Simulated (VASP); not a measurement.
# BeSiSb2 (P1) in VASP: a series of runs, part 3 of 3

VASP 6.6.1. Earlier steps stand in the parts before.

**5. Single point, r2SCAN**

File POSCAR:

```
BeSiSb2
1.0
    8.2437011520      0.0000000000      0.0000000000
    0.0000000000      8.2437011520      0.0000000000
    0.0000000000      0.0000000000      5.7792125713
Be Sb Si
4 8 4
Direct
   -0.0132195476      0.0149366162     -0.0324030303
    0.0096125513      0.4997289353      0.0324263899
    0.4829717777     -0.0035459801      0.0079147461
    0.5135815724      0.5018943462      0.0304332118
    0.0039337913      0.2467397790      0.2245224560
    0.2523669844     -0.0015821777      0.7660846431
   -0.0021728104      0.7456579134      0.2290995501
    0.2540868430      0.5019302524      0.7755054767
    0.5002012960      0.2487659320      0.2277862224
    0.7431710450      0.0057627028      0.7787052206
    0.4985145536      0.7513450434      0.2152552765
    0.7488758855      0.5026563826      0.7802099238
    0.2650473325      0.2597725173      0.5013075682
    0.2515866310      0.7390146595      0.5073300149
    0.7435789929      0.2450496401      0.5048350383
    0.7464833922      0.7464556134      0.4864884213
```

File INCAR.step1:

```
SYSTEM = BeSiSb2
PREC = Accurate
ENCUT = 520
ISMEAR = -1
SIGMA = 0.086
LREAL = Auto
LASPH = .True.
NELM = 80
NBANDS = 46
GGA = PE
ALGO = Normal
EDIFF = 1E-4
LWAVE = .True.
LCHARG = .False.
```

File INCAR.step2:

```
SYSTEM = BeSiSb2
PREC = Accurate
ENCUT = 520
EDIFF = 1E-6
ISMEAR = -1
SIGMA = 0.086
LREAL = Auto
LASPH = .True.
NELM = 80
ALGO = Normal
ISIF = 2
LWAVE = .False.
LCHARG = .False.
METAGGA = R2SCAN
LMIXTAU = .True.
NBANDS = 46
ISTART = 1
```

File KPOINTS:

```
regular mesh
0
Gamma
  2 2 2
  0 0 0
```

Run with:

```
$ cat potpaw_PBE.64/Be/POTCAR potpaw_PBE.64/Sb/POTCAR potpaw_PBE.64/Si/POTCAR > POTCAR
$ cp INCAR.step1 INCAR
$ mpirun -np 1 vasp_std > vasp.out
$ cp INCAR.step2 INCAR
$ mpirun -np 1 vasp_std > vasp.out
```

Wall time 4.6 min (1 thread of Intel Xeon 6975P-C (Granite Rapids), shared host); peak memory 0.54 GiB.

The run converged. Its results:

```
Free energy            : -256.1134 eV
Pressure               : 1.0 GPa
Largest force          : 1.644 eV/Å
Band gap on the k mesh : 0.13 eV
```

Forces on the atoms (eV/Å):
```
Be   1.220 -0.670  0.876
Be  -0.311 -0.244 -0.969
Be   0.701  0.406 -0.203
Be  -0.477 -0.307 -0.906
Sb  -0.085 -0.045  0.541
Sb  -0.689  0.216 -0.084
Sb   0.377  1.022 -0.289
Sb   0.215 -0.393  1.116
Sb   0.351 -0.088 -0.468
Sb  -0.948 -0.924 -0.474
Sb  -0.306 -0.016  0.676
Sb   0.472 -0.221 -0.219
Si  -1.121 -0.755  0.139
Si  -0.041  0.946 -0.722
Si   0.669  0.696 -0.083
Si  -0.026  0.377  1.070
```

Stress tensor (GPa, compression positive):
```
 0.59 -0.09  0.09
-0.09  1.98 -0.35
 0.09 -0.35  0.57
```

Levels at points of the mesh, in eV from the valence-band top:
```tsv
k point	band 28	band 29	band 30	band 31	band 32	band 33	band 34	band 35	band 36	band 37
(0.00, 0.00, 0.00)	-1.22	-1.03	-0.24	-0.11	0.00	0.13	0.51	0.90	1.08	1.24
(0.50, 0.00, 0.00)	-2.05	-1.73	-1.65	-0.64	-0.30	1.00	1.27	1.32	1.47	2.28
(0.00, 0.50, 0.00)	-2.20	-1.76	-1.67	-0.46	-0.03	1.14	1.17	1.37	1.41	2.27
(0.50, 0.50, 0.00)	-2.00	-1.93	-1.73	-1.69	-1.65	1.03	1.21	1.25	1.30	2.75
(0.00, 0.00, 0.50)	-1.63	-1.08	-0.96	-0.80	-0.79	0.25	0.31	0.99	1.27	2.62
(0.50, 0.00, 0.50)	-1.87	-1.76	-1.72	-1.64	-1.25	1.44	1.65	2.29	2.40	2.63
(0.00, 0.50, 0.50)	-1.88	-1.76	-1.66	-1.42	-1.13	1.47	1.54	2.21	2.36	2.65
(0.50, 0.50, 0.50)	-1.48	-1.34	-1.22	-1.11	-1.01	2.01	2.15	2.26	2.31	2.38
```

Caveat: the k points lie up to 0.54 Å⁻¹ apart; the PAW data sets were made with another functional, which shifts forces and pressure a little; spin-orbit coupling is left out, which moves the levels of the heavy elements. A k mesh can miss the band edges.

**6. Single point, r2SCAN**

File POSCAR:

```
BeSiSb2
1.0
    8.2437011520      0.0000000000      0.0000000000
    0.0000000000      8.2437011520      0.0000000000
    0.0000000000      0.0000000000      5.7792125713
Be Sb Si
4 8 4
Direct
   -0.0032687987      0.0157972733     -0.0403548056
    0.0127915845      0.4947270558      0.0364065169
    0.4798742612      0.0011563981      0.0095374585
    0.5173004117      0.4978893490      0.0341928935
    0.0080251575      0.2431708723      0.2240945430
    0.2538225199     -0.0029087663      0.7575834849
   -0.0038718046      0.7426457955      0.2315703019
    0.2588396839      0.5033240438      0.7799425864
    0.5010209521      0.2473179173      0.2284522301
    0.7344791967      0.0104026090      0.7829208468
    0.4964205913      0.7527137248      0.2051672240
    0.7484704851      0.5051251766      0.7864730608
    0.2728722158      0.2646999157      0.5040920305
    0.2529578598      0.7341617422      0.5075592849
    0.7416273209      0.2448536116      0.5090228061
    0.7425038690      0.7454470858      0.4830161489
```

INCAR.step1: that of step 5 with these lines changed.

```diff
@@ -7,3 +7,3 @@
 LASPH = .True.
-NELM = 80
+NELM = 60
 NBANDS = 46
```

File INCAR.step2:

```
SYSTEM = BeSiSb2
PREC = Accurate
ENCUT = 520
EDIFF = 1E-6
ISMEAR = -1
SIGMA = 0.086
LREAL = Auto
LASPH = .True.
NELM = 60
ALGO = Normal
ISIF = 2
LWAVE = .False.
LCHARG = .True.
METAGGA = R2SCAN
LMIXTAU = .True.
LELF = .True.
LVHAR = .True.
NBANDS = 46
ISTART = 1
```

File KPOINTS:

```
Automatic mesh
0
Gamma
  2 2 2
  0 0 0
```

Potentials or basis: VASP PAW PBE potentials, release 64 (Be, Sb, Si).

Run with:

```
$ cat potpaw_PBE.64/Be/POTCAR potpaw_PBE.64/Sb/POTCAR potpaw_PBE.64/Si/POTCAR > POTCAR
$ cp INCAR.step1 INCAR
$ mpirun -np 1 vasp_std > vasp.out
$ cp INCAR.step2 INCAR
$ mpirun -np 1 vasp_std > vasp.out
```

Run time: 5.1 min. Hardware: 1 thread of Intel Xeon 6975P-C (Granite Rapids), shared host; peak memory 0.54 GiB.

Results (log left out):

```
Free energy            : -255.7591 eV
Pressure               : 1.2 GPa
Largest force          : 1.893 eV/Å
Band gap on the k mesh : 0.20 eV (least direct gap 0.22 eV)
```

Forces in eV/Å, atoms in the order of the input:
```
Be   0.234 -0.741  0.712
Be  -0.341  0.003 -0.984
Be   0.538  0.200 -0.292
Be  -0.574 -0.049 -0.882
Sb  -0.127 -0.056  0.828
Sb  -0.495  0.320 -0.007
Sb   0.508  0.983 -0.337
Sb   0.136 -0.555  1.274
Sb   0.518  0.052 -0.473
Sb   0.056 -1.261 -0.264
Sb  -0.300 -0.231  0.935
Sb   0.649 -0.360 -0.590
Si  -1.607 -0.993  0.118
Si  -0.059  1.217 -1.039
Si   0.941  0.930 -0.268
Si  -0.078  0.540  1.268
```

Stress tensor (GPa, compression positive):
```
 0.38 -0.18 -0.45
-0.18  2.41 -0.63
-0.45 -0.63  0.70
```

Levels at points of the mesh, in eV from the valence-band top:
```tsv
k point	band 29	band 30	band 31	band 32	band 33	band 34	band 35	band 36
(0.00, 0.00, 0.00)	-0.99	-0.26	-0.08	-0.02	0.20	0.52	0.87	1.07
(0.50, 0.00, 0.00)	-1.69	-1.56	-0.65	-0.22	0.89	1.27	1.36	1.51
(0.00, 0.50, 0.00)	-1.71	-1.61	-0.41	0.00	1.15	1.21	1.34	1.46
(0.50, 0.50, 0.00)	-1.91	-1.66	-1.63	-1.57	1.02	1.23	1.23	1.33
(0.00, 0.00, 0.50)	-1.04	-0.93	-0.79	-0.70	0.26	0.33	1.00	1.28
(0.50, 0.00, 0.50)	-1.76	-1.65	-1.53	-1.12	1.41	1.69	2.28	2.40
(0.00, 0.50, 0.50)	-1.68	-1.57	-1.41	-1.14	1.47	1.57	2.19	2.34
(0.50, 0.50, 0.50)	-1.35	-1.16	-1.02	-0.87	1.98	2.14	2.21	2.28
```

Caveat: the k points lie up to 0.54 Å⁻¹ apart; the PAW data sets were made with another functional, which shifts forces and pressure a little; spin-orbit coupling is left out, which moves the levels of the heavy elements. A k mesh can miss the band edges.

**7. The runs side by side**

```tsv
level	cell	smearing	gap on the mesh (eV)	pressure (GPa)	largest force (eV/Å)
PBE	a = 8.246, b = 8.246, c = 5.781 Å, 16 atoms, atomic positions A	fermi-dirac 0.19 eV	none	2.8	3.86
PBE	a = 8.266, b = 8.266, c = 5.795 Å, 16 atoms, atomic positions B	fermi-dirac 0.19 eV	-	2.3	2.97
PBE	a = 8.287, b = 8.287, c = 5.810 Å, 16 atoms, atomic positions C	fermi-dirac 0.19 eV	none	2.0	2.77
r2SCAN	a = 8.244, b = 8.244, c = 5.779 Å, 16 atoms, atomic positions D	fermi-dirac 0.086 eV	0.13	1.0	1.64
r2SCAN	a = 8.244, b = 8.244, c = 5.779 Å, 16 atoms, atomic positions E	fermi-dirac 0.086 eV	0.20	1.2	1.89
```

Alike in all rows: task single point; potentials or basis VASP PAW PBE potentials, release 64 (Be, Sb, Si); no spin polarisation; k mesh 2 × 2 × 2; cutoff (eV) 520.

Caveats: all runs use coarse meshes; spin-orbit coupling is left out, which moves the levels of the heavy elements; the atoms stand as in a frame of molecular dynamics (at least some runs); forces of over 1 eV/Å act on the atoms, so gaps and moduli don't describe the material at rest (at least some runs); the PAW data sets were made with another functional, which shifts forces and pressure a little (at least some runs).

Absolute energies hang on the potentials; compare differences alone.
